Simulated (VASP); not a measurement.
# Ti3IrO8 (P1) in VASP: single point with PBEsol+U

Aim: the single point of Ti3IrO8 with PBEsol+U.

Everything below comes from runs of VASP 6.6.1. Logs are shortened: lines on timing, memory, paths and dates and some standing lists are left out, and cuts for length are marked.

## 1. The cell of the first run

The typed cell holds 12 atoms: a = 4.592 Å, b = 4.592 Å, c = 5.915 Å, α = 90.00°, β = 90.00°, γ = 90.00°.

## 2. Single point, PBEsol+U, collinear spin

Input file INCAR:

```
ALGO = Normal ; EDIFF = 1E-7
ENCUT = 520 ; GGA = PS
ISIF = 2 ; ISMEAR = 0
ISPIN = 2 ; LASPH = T
LCHARG = T ; LDAU = T
LDAUJ = 0 0 0 ; LDAUL = 2 -1 -1
LDAUPRINT = 1 ; LDAUTYPE = 2
LDAUU = 2 0 0 ; LELF = T
LMAXMIX = 4 ; LORBIT = 11
LREAL = F ; LVHAR = T
LWAVE = F ; MAGMOM = 0.44 0.01 0 0 0.06 0.02 0.02 0.08 0.06 0.02 0.08 0.02
NBANDS = 62 ; NELM = 150
PREC = Accurate ; SIGMA = 0.05
```

Input file KPOINTS:

```
k-points
0
Gamma
  4 4 3
```

Input file POSCAR:

```
Ti3IrO8
1.0
    4.5922000000      0.0000000000      0.0000000000
    0.0000000000      4.5922000000      0.0000000000
    0.0000000000      0.0000000000      5.9148000000
Ir Ti O
1 3 8
Direct
    0.0018273678      0.0011055354      0.9993858392
    0.0024153848      0.0016603859      0.4996600927
    0.4982244940      0.5055254691      0.2526932913
    0.5057106243      0.4973374523      0.7464384727
    0.3054632988      0.3048020712      0.9992415320
    0.3061595511      0.3052451119      0.4992309615
    0.2027782941      0.8000772059      0.2579371063
    0.1999593066      0.8027801767      0.7461934055
    0.6983139910      0.6970352285      0.9992506628
    0.6977126728      0.6965542660      0.4992807038
    0.8035460779      0.1986577024      0.2524317470
    0.8005924033      0.2019058504      0.7408587804
```

Potentials or basis: VASP PAW PBE potentials, release 64 (Ir, Ti_sv, O).

Started as:

```sh
> cat potpaw_PBE.64/Ir/POTCAR potpaw_PBE.64/Ti_sv/POTCAR potpaw_PBE.64/O/POTCAR > POTCAR
> mpirun -np 1 vasp_std > vasp.out
```

OUTCAR:

```text
EDIFF = 1E-7
   ENCUT = 520
   GGA = PS
   ISIF = 2
   ISMEAR = 0
   ISPIN = 2
   LASPH = T
   LORBIT = 11
   LREAL = F
   NELM = 150
   PREC = Accurate

 ion  position               nearest neighbor table
   1  0.002  0.001  0.999-   5 1.97  11 1.97   9 1.97   8 1.97   7 2.01  12 2.01   2 2.96   2 2.96

   2  0.002  0.002  0.500-  12 1.93   7 1.94   8 1.95  11 1.95   6 1.97  10 1.98   1 2.96   1 2.96

   3  0.498  0.506  0.253-   7 1.92  10 1.93   6 1.94   9 1.97   5 1.97  11 1.99
   4  0.506  0.497  0.746-  12 1.92  10 1.94   6 1.94   9 1.96   5 1.97   8 1.98
   5  0.305  0.305  0.999-   4 1.97   3 1.97   1 1.97
   6  0.306  0.305  0.499-   3 1.94   4 1.94   2 1.97
   7  0.203  0.800  0.258-   3 1.92   2 1.94   1 2.01
   8  0.200  0.803  0.746-   2 1.95   1 1.97   4 1.98
   9  0.698  0.697  0.999-   4 1.96   3 1.97   1 1.97
  10  0.698  0.697  0.499-   3 1.93   4 1.94   2 1.98
  11  0.804  0.199  0.252-   2 1.95   1 1.97   3 1.99
  12  0.801  0.202  0.741-   4 1.92   2 1.93   1 2.01

  LATTYP: Found a simple tetragonal cell.
 ALAT       =     4.5922000000
 C/A-ratio  =     1.2880101041

  Lattice vectors:

 A1 = (   4.5922000000,   0.0000000000,   0.0000000000)
 A2 = (   0.0000000000,   4.5922000000,   0.0000000000)
 A3 = (   0.0000000000,   0.0000000000,   5.9148000000)

Analysis of symmetry for initial positions (statically):
=====================================================================
 Subroutine PRICEL returns:
 Original cell was already a primitive cell.

 Routine SETGRP: Setting up the symmetry group for a
 simple tetragonal supercell.

 Subroutine GETGRP returns: Found  1 space group operations
 (whereof  1 operations were pure point group operations)
 out of a pool of 16 trial point group operations.

The static configuration has the point symmetry C_1 .

Analysis of symmetry for dynamics (positions and initial velocities):
=====================================================================
 Subroutine PRICEL returns:
 Original cell was already a primitive cell.

 Routine SETGRP: Setting up the symmetry group for a
 simple tetragonal supercell.

 Subroutine GETGRP returns: Found  1 space group operations
 (whereof  1 operations were pure point group operations)
 out of a pool of 16 trial point group operations.

The dynamic configuration has the point symmetry C_1 .

Analysis of structural, dynamic, and magnetic symmetry:
=====================================================================
 Subroutine PRICEL returns:
 Original cell was already a primitive cell.

 Routine SETGRP: Setting up the symmetry group for a
 simple tetragonal supercell.

 Subroutine GETGRP returns: Found  1 space group operations
 (whereof  1 operations were pure point group operations)
 out of a pool of 16 trial point group operations.

The overall configuration has the point symmetry C_1 .

 Subroutine INISYM returns: Found  1 space group operations
 (whereof  1 operations are pure point group operations),
 and found     1 'primitive' translations

----------------------------------------------------------------------------------------

                                     Primitive cell

  volume of cell :     124.7331

  direct lattice vectors                    reciprocal lattice vectors
     4.592200000  0.000000000  0.000000000     0.217760550  0.000000000  0.000000000
     0.000000000  4.592200000  0.000000000     0.000000000  0.217760550  0.000000000
     0.000000000  0.000000000  5.914800000     0.000000000  0.000000000  0.169067424

  length of vectors
     4.592200000  4.592200000  5.914800000     0.217760550  0.217760550  0.169067424

  position of ions in fractional coordinates (direct lattice)
     0.001827368  0.001105535  0.999385839
     0.002415385  0.001660386  0.499660093
     0.498224494  0.505525469  0.252693291
     0.505710624  0.497337452  0.746438473
     0.305463299  0.304802071  0.999241532
     0.306159551  0.305245112  0.499230961
     0.202778294  0.800077206  0.257937106
     0.199959307  0.802780177  0.746193406
[... 97 lines left out ...]
   ISIF   =      2    stress and relaxation
   ISYM   =      2    0-nonsym 1-usesym 2-fastsym
   POTIM  = 0.5000    time-step for ionic-motion
   TEBEG  =    0.0;   TEEND  =   0.0 temperature during run
   PSTRESS=    0.0 pullay stress
   NELECT =      93.0000    total number of electrons
   NUPDOWN=      -1.0000    fix difference up-down
   EMIN   =  10.00;   EMAX   =-10.00  energy-range for DOS
   EFERMI =   0.00;   METHOD = LEGACY
   ISMEAR =     0;   SIGMA  =   0.05  broadening in eV -4-tet -1-fermi 0-gaus
   EFERMI_NEDOS =   21; number of points for ismear=-14 and -15
   IALGO  =     38    algorithm
   IMIX   =      4    mixing-type and parameters
     AMIX     =   0.40;   BMIX     =  1.00
     AMIX_MAG =   1.60;   BMIX_MAG =  1.00
  volume/ion in A,a.u.               =      10.39        70.15
  Fermi-wavevector in a.u.,A,eV,Ry     =   1.484483  2.805266 29.983024  2.203690
  Thomas-Fermi vector in A             =   2.598014
   LORBIT       =     11    0 simple, 1 ext, 2 COOP (PROOUT), +10 PAW based schemes
 LDA+U is selected, type is set to LDAUTYPE =  2
   angular momentum for each species LDAUL =     2   -1   -1
   U (eV)           for each species LDAUU =   2.0  0.0  0.0
   J (eV)           for each species LDAUJ =   0.0  0.0  0.0
   GGA     = PS    functional components
   LHFCALC =     F    Hartree Fock is set to
   AEXX    =    0.0000 exact exchange contribution
   IVDW    =     0    specifies the selected vdW correction
   LEPSILON=     F    determine dielectric tensor
   LRPA    =     F    only Hartree local field effects (RPA)
 spin polarized calculation
 Gauss-broadening in eV      SIGMA  =   0.05
  energy-cutoff  :      520.00
  volume of cell :      124.73
 maximum number of plane-waves:      3375
 NGX is ok and might be reduce to    36
   NGX = 17   NGY = 17   NGZ = 21

atom =   1  type =  1  l = 2

 onsite density matrix

spin component  1

  0.6406 -0.0066  0.2012  0.0066  0.0003
 -0.0066  0.7248  0.0042  0.2190 -0.0051
  0.2012  0.0042  0.7963 -0.0042 -0.0002
  0.0066  0.2190 -0.0042  0.7244 -0.0051
  0.0003 -0.0051 -0.0002 -0.0051  0.9264

spin component  2

  0.6354 -0.0071  0.2046  0.0073  0.0000
 -0.0071  0.6369  0.0063  0.1452  0.1533
  0.2046  0.0063  0.7780 -0.0065 -0.0001
  0.0073  0.1452 -0.0065  0.6366  0.1532
  0.0000  0.1533 -0.0001  0.1532  0.5227

 occupancies and eigenvectors

  o =  0.3998  v =  0.0000  0.0000  0.0000  0.0000  0.0000  0.0002 -0.3488 -0.0001 -0.3489  0.8698      0.0000  0.0000  0.0000  0.0000  0.0000  0.0000  0.0000  0.0000  0.0000  0.0000
  o =  0.4772  v =  0.0000  0.0000  0.0000  0.0000  0.0000 -0.5911 -0.4855  0.4228  0.4860  0.0004      0.0000  0.0000  0.0000  0.0000  0.0000  0.0000  0.0000  0.0000  0.0000  0.0000
  o =  0.4930  v = -0.6201 -0.4664  0.4241  0.4669  0.0005  0.0000  0.0000  0.0000  0.0000  0.0000      0.0000  0.0000  0.0000  0.0000  0.0000  0.0000  0.0000  0.0000  0.0000  0.0000
  o =  0.5043  v =  0.0000  0.0000  0.0000  0.0000  0.0000  0.5614 -0.5139 -0.3958  0.5139 -0.0001      0.0000  0.0000  0.0000  0.0000  0.0000  0.0000  0.0000  0.0000  0.0000  0.0000
  o =  0.5153  v =  0.5440 -0.5310 -0.3737  0.5315 -0.0006  0.0000  0.0000  0.0000  0.0000  0.0000      0.0000  0.0000  0.0000  0.0000  0.0000  0.0000  0.0000  0.0000  0.0000  0.0000
  o =  0.9049  v =  0.0000  0.0000  0.0000  0.0000  0.0000 -0.0020 -0.6153 -0.0022 -0.6148 -0.4933      0.0000  0.0000  0.0000  0.0000  0.0000  0.0000  0.0000  0.0000  0.0000  0.0000
  o =  0.9234  v =  0.0000  0.0000  0.0000  0.0000  0.0000 -0.5792 -0.0006 -0.8152  0.0042  0.0015      0.0000  0.0000  0.0000  0.0000  0.0000  0.0000  0.0000  0.0000  0.0000  0.0000
  o =  0.9237  v =  0.0016  0.2415  0.0010  0.2414  0.9399  0.0000  0.0000  0.0000  0.0000  0.0000      0.0000  0.0000  0.0000  0.0000  0.0000  0.0000  0.0000  0.0000  0.0000  0.0000
  o =  0.9342  v =  0.5652  0.0004  0.8249  0.0018 -0.0024  0.0000  0.0000  0.0000  0.0000  0.0000      0.0000  0.0000  0.0000  0.0000  0.0000  0.0000  0.0000  0.0000  0.0000  0.0000
  o =  0.9462  v =  0.0015 -0.6650  0.0017 -0.6643  0.3414  0.0000  0.0000  0.0000  0.0000  0.0000      0.0000  0.0000  0.0000  0.0000  0.0000  0.0000  0.0000  0.0000  0.0000  0.0000

 number of electron      92.9999997 magnetization       0.9833035

 Free energy of the ion-electron system (eV)
  ---------------------------------------------------
  ext. energy  EPLUGINS =         0.00000000
  ---------------------------------------------------
  free energy    TOTEN  =      -104.47491322 eV

  energy without entropy =     -104.47406368  energy(sigma->0) =     -104.47448845

 E-fermi :   5.5231     XC(G=0): -11.8752

 val. band max:        5.4933807611   @ k =   0.5000   0.5000   0.3333
 cond. band min:       5.5522259808   @ k =   0.0000   0.5000   0.0000
 fundamental gap:      0.0588452197
 Fermi energy:         5.5231237109

 spin component 1

 k-point     1 :       0.0000    0.0000    0.0000
  band No.  band energies     occupation
      1     -51.8354      1.00000
      2     -51.7622      1.00000
      3     -51.7201      1.00000
      4     -28.4936      1.00000
      5     -28.3505      1.00000
      6     -28.2186      1.00000
[... 2921 lines left out ...]
     57       9.4131      0.00000
     58       9.7267      0.00000

 [... further k-points ...]

 [bands above 58 left out]

------------------------ aborting loop because EDIFF is reached ----------------------------------------

  FORCE on cell =-STRESS in cart. coord.  units (eV):
  Direction    XX          YY          ZZ          XY          YZ          ZX
  --------------------------------------------------------------------------------------
  -------------------------------------------------------------------------------------
  Total        1.5143554      1.5349416      2.1140158     -2.4329447     -0.5575633      0.5540883
  in kB       19.4516629     19.7160896     27.1542088    -31.2508024     -7.1618150      7.1171798
  external PRESSURE =      22.1073204 kB  Pullay stress =       0.0000000 kB

 VOLUME and BASIS-vectors are now :
 -----------------------------------------------------------------------------
  energy-cutoff  :      520.00
  volume of cell :      124.73
      direct lattice vectors                 reciprocal lattice vectors
     4.592200000  0.000000000  0.000000000     0.217760550  0.000000000  0.000000000
     0.000000000  4.592200000  0.000000000     0.000000000  0.217760550  0.000000000
     0.000000000  0.000000000  5.914800000     0.000000000  0.000000000  0.169067424

 POSITION                                       TOTAL-FORCE (eV/Angst)
 -----------------------------------------------------------------------------------
      0.00839      0.00508      5.91117         0.010584     -0.004871     -0.002583
      0.01109      0.00762      2.95539        -0.011341     -0.001446     -0.005099
      2.28795      2.32147      1.49463         0.028802     -0.037037      0.013043
      2.32232      2.28387      4.41503        -0.022817      0.019783     -0.012820
      1.40275      1.39971      5.91031        -0.009897     -0.007237      0.002271
      1.40595      1.40175      2.95285        -0.007118     -0.002485      0.004261
      0.93120      3.67411      1.52565         0.006147     -0.003015     -0.031694
      0.91825      3.68653      4.41358         0.049660     -0.045529     -0.012097
      3.20680      3.20093      5.91037         0.006323      0.014583     -0.000277
      3.20404      3.19872      2.95315         0.001496      0.004555      0.004074
      3.69004      0.91228      1.49308        -0.051860      0.059542      0.020865
      3.67648      0.92719      4.38203         0.000022      0.003158      0.020057
 -----------------------------------------------------------------------------------
    total drift:                               -0.000268     -0.000455     -0.000442

  FREE ENERGIE OF THE ION-ELECTRON SYSTEM (eV)
  ---------------------------------------------------
  free  energy   TOTEN  =      -104.4749132153 eV

  energy  without entropy=     -104.4740636847  energy(sigma->0) =     -104.47448845

 total charge

# of ion       s       p       d       tot
------------------------------------------
    1        0.616   0.854   6.956   8.426
    2        2.234   6.313   1.740  10.288
    3        2.229   6.313   1.761  10.303
    4        2.229   6.313   1.761  10.303
    5        1.559   3.472   0.000   5.031
    6        1.568   3.488   0.000   5.057
    7        1.563   3.480   0.000   5.043
    8        1.563   3.470   0.000   5.033
    9        1.560   3.473   0.000   5.032
   10        1.568   3.488   0.000   5.056
   11        1.563   3.469   0.000   5.033
   12        1.563   3.480   0.000   5.043
--------------------------------------------------
tot         19.816  47.613  12.218  79.647

 magnetization (x)

# of ion       s       p       d       tot
------------------------------------------
    1        0.004   0.004   0.601   0.609
    2        0.000   0.000   0.011   0.012
    3       -0.000   0.000   0.004   0.004
    4       -0.000   0.000   0.004   0.004
    5        0.000   0.050   0.000   0.051
    6        0.000   0.013   0.000   0.013
    7        0.000   0.013   0.000   0.013
    8        0.001   0.067   0.000   0.068
    9        0.000   0.049   0.000   0.050
   10        0.000   0.013   0.000   0.013
   11        0.001   0.068   0.000   0.069
   12        0.000   0.013   0.000   0.013
--------------------------------------------------
tot          0.008   0.291   0.621   0.920
```

Run time: 5.7 min. Hardware: 1 thread of Intel Xeon Platinum 8488C (Sapphire Rapids), shared host; peak memory 0.47 GiB.

What came out:

| Quantity | Value |
| --- | --- |
| Free energy | -104.4749 eV |
| Pressure | 2.2 GPa |
| Largest force | 0.082 eV/Å |
| Band gap on the k mesh | 0.06 eV (least direct gap 0.32 eV) |
| Net moment | 0.98 μB per cell |
| Site moments | Ir +0.61; Ti +0.01, +0.00 (each value once); O +0.05, +0.01, +0.07 (each value once) μB |
| Valence electrons inside the program's atomic spheres | Ir 8.43; Ti 10.29, 10.30 (each value once); O 5.03, 5.06, 5.04 (each value once) |

Forces on the atoms (eV/Å):
```
Ir   0.011 -0.005 -0.003
Ti  -0.011 -0.001 -0.005
Ti   0.029 -0.037  0.013
Ti  -0.023  0.020 -0.013
O   -0.010 -0.007  0.002
O   -0.007 -0.002  0.004
O    0.006 -0.003 -0.032
O    0.050 -0.046 -0.012
O    0.006  0.015  0.000
O    0.001  0.005  0.004
O   -0.052  0.060  0.021
O    0.000  0.003  0.020
```

Stress tensor (GPa, compression positive):
```
 1.95 -3.13  0.71
-3.13  1.97 -0.72
 0.71 -0.72  2.72
```

Eigenvalues of the final occupation matrices:
```csv
site,spin,trace,eigenvalues
site 1 d,1,3.81,0.49 0.52 0.92 0.93 0.95
site 1 d,2,3.21,0.40 0.48 0.50 0.90 0.92
```

Caveat: the PAW data sets were made with another functional, which shifts forces and pressure a little; spin-orbit coupling is left out, which moves the levels of the heavy elements; an odd mesh through Γ misses points on the zone boundary, where band edges can lie.
